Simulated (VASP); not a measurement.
# BeC2 (P-3m1) in VASP: relaxation of cell and atoms with PBE

Aim: the relaxation of cell and atoms of BeC2 with PBE.

All numbers are computed with VASP 6.6.1; they aren't measurements. Logs are shortened: lines on timing, memory, paths and dates and some standing lists are left out, and cuts for length are marked.

## 1. The cell of the first run

It takes space group P-3m1 (No. 164, trigonal). Conventional cell: a = 2.473 Å, b = 2.473 Å, c = 3.698 Å, α = 90.00°, β = 90.00°, γ = 120.00°. Within 2.8 Å of Be (site symmetry -3m) lie 12 C at 2.13 to 2.55 Å and 6 Be at 2.47 Å. C (site symmetry 3m) has 3 C at 1.52 Å within 2.0 Å.

## 2. Relaxation of cell and atoms, PBE

Contents of INCAR:

```
  PREC = Accurate
  ENCUT = 600
  EDIFF = 1E-6
  ISMEAR = 0
  SIGMA = 0.1
  LREAL = False
  LASPH = True
  NELM = 80
  ALGO = Normal
  ISIF = 3
  LWAVE = False
  LCHARG = False
  GGA = PE
  IBRION = 2
  NSW = 80
  EDIFFG = -0.01
```

Contents of KPOINTS:

```
regular mesh
0
Gamma
  21 21 12
```

Contents of POSCAR:

```
BeC2
1.0
    2.4729347066      0.0000000000      0.0000000000
   -1.2364673533      2.1416242778      0.0000000000
    0.0000000000      0.0000000000      3.6981436599
Be C
1 2
Direct
    0.0000000000      0.0000000000      0.5000000000
    0.6666666667      0.3333333333      0.9280748922
    0.3333333333      0.6666666667      0.0719251078
```

Potentials or basis: VASP PAW PBE potentials, release 64 (Be, C).

Command:

```bash
cat potpaw_PBE.64/Be/POTCAR potpaw_PBE.64/C/POTCAR > POTCAR
mpirun -np 1 vasp_std > vasp.out
```

OUTCAR:

```text
PREC = Accurate
   ENCUT = 600
   EDIFF = 1E-6
   ISMEAR = 0
   LREAL = False
   LASPH = True
   NELM = 80
   ISIF = 3
   GGA = PE
   IBRION = 2
   NSW = 80
   EDIFFG = -0.01

 ion  position               nearest neighbor table
   1  0.000  0.000  0.500-   2 2.13   3 2.13   3 2.13   2 2.13   2 2.13   3 2.13
   2  0.667  0.333  0.928-   3 1.52   3 1.52   3 1.52   1 2.13   1 2.13   1 2.13
   3  0.333  0.667  0.072-   2 1.52   2 1.52   2 1.52   1 2.13   1 2.13   1 2.13

  LATTYP: Found a hexagonal cell.
 ALAT       =     2.4729347066
 C/A-ratio  =     1.4954473525

  Lattice vectors:

 A1 = (   2.4729347066,   0.0000000000,   0.0000000000)
 A2 = (  -1.2364673533,   2.1416242778,   0.0000000000)
 A3 = (   0.0000000000,   0.0000000000,   3.6981436599)

Analysis of symmetry for initial positions (statically):
=====================================================================
 Subroutine PRICEL returns:
 Original cell was already a primitive cell.

 Routine SETGRP: Setting up the symmetry group for a
 hexagonal supercell.

 Subroutine GETGRP returns: Found 12 space group operations
 (whereof 12 operations were pure point group operations)
 out of a pool of 24 trial point group operations.

The static configuration has the point symmetry D_3d.

Analysis of symmetry for dynamics (positions and initial velocities):
=====================================================================
 Subroutine PRICEL returns:
 Original cell was already a primitive cell.

 Routine SETGRP: Setting up the symmetry group for a
 hexagonal supercell.

 Subroutine GETGRP returns: Found 12 space group operations
 (whereof 12 operations were pure point group operations)
 out of a pool of 24 trial point group operations.

The dynamic configuration has the point symmetry D_3d.

 Subroutine INISYM returns: Found 12 space group operations
 (whereof 12 operations are pure point group operations),
 and found     1 'primitive' translations

----------------------------------------------------------------------------------------

                                     Primitive cell

  volume of cell :      19.5857

  direct lattice vectors                    reciprocal lattice vectors
     2.472934707  0.000000000  0.000000000     0.404377842  0.233467656  0.000000000
    -1.236467353  2.141624278  0.000000000     0.000000000  0.466935312  0.000000000
     0.000000000  0.000000000  3.698143660     0.000000000  0.000000000  0.270405937

  length of vectors
     2.472934707  2.472934707  3.698143660     0.466935312  0.466935312  0.270405937

[... 95 lines left out ...]
   EMIN   =  10.00;   EMAX   =-10.00  energy-range for DOS
   EFERMI =   0.00;   METHOD = LEGACY
   ISMEAR =     0;   SIGMA  =   0.10  broadening in eV -4-tet -1-fermi 0-gaus
   EFERMI_NEDOS =   21; number of points for ismear=-14 and -15
   IALGO  =     38    algorithm
   IMIX   =      4    mixing-type and parameters
     AMIX     =   0.40;   BMIX     =  1.00
     AMIX_MAG =   1.60;   BMIX_MAG =  1.00
  volume/ion in A,a.u.               =       6.53        44.06
  Fermi-wavevector in a.u.,A,eV,Ry     =   1.308463  2.472637 23.294216  1.712077
  Thomas-Fermi vector in A             =   2.439129
   LORBIT       =      0    0 simple, 1 ext, 2 COOP (PROOUT), +10 PAW based schemes
   GGA     = PE    functional components
   LHFCALC =     F    Hartree Fock is set to
   AEXX    =    0.0000 exact exchange contribution
   IVDW    =     0    specifies the selected vdW correction
   LEPSILON=     F    determine dielectric tensor
   LRPA    =     F    only Hartree local field effects (RPA)
 conjugate gradient relaxation of ions
 non-spin polarized calculation
 Gauss-broadening in eV      SIGMA  =   0.10
  energy-cutoff  :      600.00
  volume of cell :       19.59
 maximum number of plane-waves:       678
   NGX =  9   NGY =  9   NGZ = 15

--------------------------------------- Ionic step        1  -------------------------------------------

 number of electron      10.0000000 magnetization

 Free energy of the ion-electron system (eV)
  ---------------------------------------------------
  ext. energy  EPLUGINS =         0.00000000
  ---------------------------------------------------
  free energy    TOTEN  =       -20.15532911 eV

  energy without entropy =      -20.15423497  energy(sigma->0) =      -20.15478204

------------------------ aborting loop because EDIFF is reached ----------------------------------------

  FORCE on cell =-STRESS in cart. coord.  units (eV):
  Direction    XX          YY          ZZ          XY          YZ          ZX
  --------------------------------------------------------------------------------------
  -------------------------------------------------------------------------------------
  Total       -0.0617292     -0.0617292      0.0636538      0.0000000      0.0000000      0.0000000
  in kB       -5.0496554     -5.0496554      5.2070914      0.0000000      0.0000000      0.0000000
  external PRESSURE =      -1.6307398 kB  Pullay stress =       0.0000000 kB
[... 98 lines left out ...]
--------------------------------------- Ionic step        4  -------------------------------------------

 number of electron       9.9999999 magnetization

 Free energy of the ion-electron system (eV)
  ---------------------------------------------------
  ext. energy  EPLUGINS =         0.00000000
  ---------------------------------------------------
  free energy    TOTEN  =       -20.15557204 eV

  energy without entropy =      -20.15439672  energy(sigma->0) =      -20.15498438

 E-fermi :   9.8346     XC(G=0): -12.1538

 val. band max:        9.8328512170   @ k =   0.0952   0.0000   0.5000
 cond. band min:       9.8900224816   @ k =   0.1905   0.0476   0.5000
 fundamental gap:      0.0571712646
 Fermi energy:         9.8346145172

 k-point     1 :       0.0000    0.0000    0.0000
  band No.  band energies     occupation
      1     -11.2962      2.00000
      2      -0.5725      2.00000
      3       3.4415      2.00000
      4       7.3456      2.00000
      5       7.3456      2.00000
      6      15.4290      0.00000
      7      15.4290      0.00000
      8      19.1058      0.00000
      9      19.5629      0.00000
[... 265 lines left out ...]
 k-point    24 :       0.1905    0.0952    0.0000
  band No.  band energies     occupation
      1      -9.7039      2.00000
      2       1.1276      2.00000
      3       2.4112      2.00000
      4       4.3801      2.00000
      5       4.6633      2.00000
      6      14.5670      0.00000
      7      16.5555      0.00000
      8      17.4734      0.00000
      9      18.3517      0.00000

 [... further k-points ...]
[... 5 lines left out ...]
  --------------------------------------------------------------------------------------
  -------------------------------------------------------------------------------------
  Total        0.0139926      0.0139926     -0.0150509      0.0000000      0.0000000      0.0000000
  in kB        1.1462585      1.1462585     -1.2329507      0.0000000      0.0000000      0.0000000
  external PRESSURE =       0.3531888 kB  Pullay stress =       0.0000000 kB
[... 18 lines left out ...]
  FREE ENERGIE OF THE ION-ELECTRON SYSTEM (eV)
  ---------------------------------------------------
  free  energy   TOTEN  =       -20.1555720449 eV

  energy  without entropy=      -20.1543967151  energy(sigma->0) =      -20.15498438

 reached required accuracy - stopping structural energy minimisation
```

CONTCAR:

```text
BeC2
   1.00000000000000
     2.4711579063938918    0.0000000000000000    0.0000000000000000
    -1.2355789531969459    2.1400855236840952   -0.0000000000000000
     0.0000000000000000   -0.0000000000000000    3.6982458298190450
  Be              C
     1     2
Direct
     0.0000000000000000    0.0000000000000000    0.5000000000000000
     0.6666666667000030    0.3333333332999970    0.9274666737489803
     0.3333333332999970    0.6666666667000030    0.0725333262510197

  0.00000000E+00  0.00000000E+00  0.00000000E+00
  0.00000000E+00  0.00000000E+00  0.00000000E+00
  0.00000000E+00  0.00000000E+00  0.00000000E+00
```

Wall time 2.8 min (1 thread of Intel Xeon Platinum 8259CL at 2.50GHz (Skylake/Cascade Lake), shared host); peak memory 0.23 GiB.

What came out:

| Quantity | Value |
| --- | --- |
| Free energy | -20.1556 eV |
| Relaxed volume | 6.52 Å³/atom |
| Relaxed cell | a = 2.471 Å, b = 2.471 Å, c = 3.698 Å, α = 90.00°, β = 90.00°, γ = 120.00° |
| Space group after relaxing (to 0.1 Å) | P-3m1 (No. 164) |
| Energy gained by relaxing | 0.1 meV/atom |
| Ionic steps | 4 |
| Pressure after relaxing | 0.0 GPa |
| Largest force after relaxing | 0.005 eV/Å |
| Band gap on the k mesh | zero (bands 5 and 6 overlap by 0.42 eV) |

Forces in eV/Å, atoms in the order of the input:
```
Be   0.000  0.000  0.000
C    0.000  0.000 -0.005
C    0.000  0.000  0.005
```

Stress tensor (GPa, compression positive):
```
 0.11  0.00  0.00
 0.00  0.11  0.00
 0.00  0.00 -0.12
```

The path:
```csv
step,energy change (eV),largest force (eV/Å),pressure (GPa),volume (Å³)
1,0.0000,0.0866,-0.16,19.59
2,0.0000,0.0840,-0.18,19.57
3,-0.0002,0.0013,-0.17,19.58
4,-0.0002,0.0053,0.04,19.56
```

Final structure:
```
Be C
1.0
     2.47116    0.00000    0.00000
    -1.23558    2.14009    0.00000
     0.00000    0.00000    3.69825
Be C
1 2
Direct
  0.00000 0.00000 0.50000
  0.66667 0.33333 0.92747
  0.33333 0.66667 0.07253
```

Levels at points of the mesh, in eV from the Fermi level:
```tsv
k point	band 1	band 2	band 3	band 4	band 5	band 6	band 7	band 8	band 9
(0.00, 0.00, 0.00)	-21.13	-10.41	-6.39	-2.49	-2.49	5.59	5.59	9.27	9.73
(0.00, 0.00, 0.50)	-20.83	-13.03	-2.44	-2.44	-0.10	3.51	6.06	6.06	10.44
```
